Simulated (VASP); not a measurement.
A run of VASP 6.6.1 is set up as follows.

Contents of INCAR:

```
PREC = Accurate
ENCUT = 500
EDIFF = 1E-7
ISMEAR = 0
SIGMA = 0.05
LREAL = False
LASPH = True
NELM = 120
ALGO = Normal
ISIF = 3
LWAVE = False
LCHARG = False
GGA = PS
IBRION = 2
NSW = 80
EDIFFG = -0.02
GGA_COMPAT = False
NELMIN = 4
```

Contents of KPOINTS:

```
regular mesh
0
Gamma
  5 5 5
```

POSCAR

```
Tc
1.0
    3.8500000000      0.0000000000      0.0000000000
    0.0000000000      3.8500000000      0.0000000000
    0.0000000000      0.0000000000      3.8500000000
Tc
4
Direct
    0.0000000000      0.0000000000      0.0000000000
    0.0000000000      0.5000000000      0.5000000000
    0.5000000000      0.0000000000      0.5000000000
    0.5000000000      0.5000000000      0.0000000000
```

Potentials or basis: VASP PAW PBE potentials, release 64 (Tc_pv).

Run with:

```sh
$ cat potpaw_PBE.64/Tc_pv/POTCAR > POTCAR
$ mpirun -np 1 vasp_std > vasp.out
```

(1) Estimate the relaxed cell.

(2) Predict the band gap on the k mesh.

(3) Predict the space group after relaxing (to 0.1 Å).

## Answers

(1) a = 3.833 Å, b = 3.833 Å, c = 3.833 Å, α = 90.00°, β = 90.00°, γ = 90.00°.

(2) zero (bands 26 and 27 overlap by 3.77 eV).

(3) Fm-3m (No. 225).

The PBEsol cell relaxation behind this (4 atoms in its input) took 76 s of wall time on one MPI rank of Intel Xeon 8481C. The host was shared with other jobs.
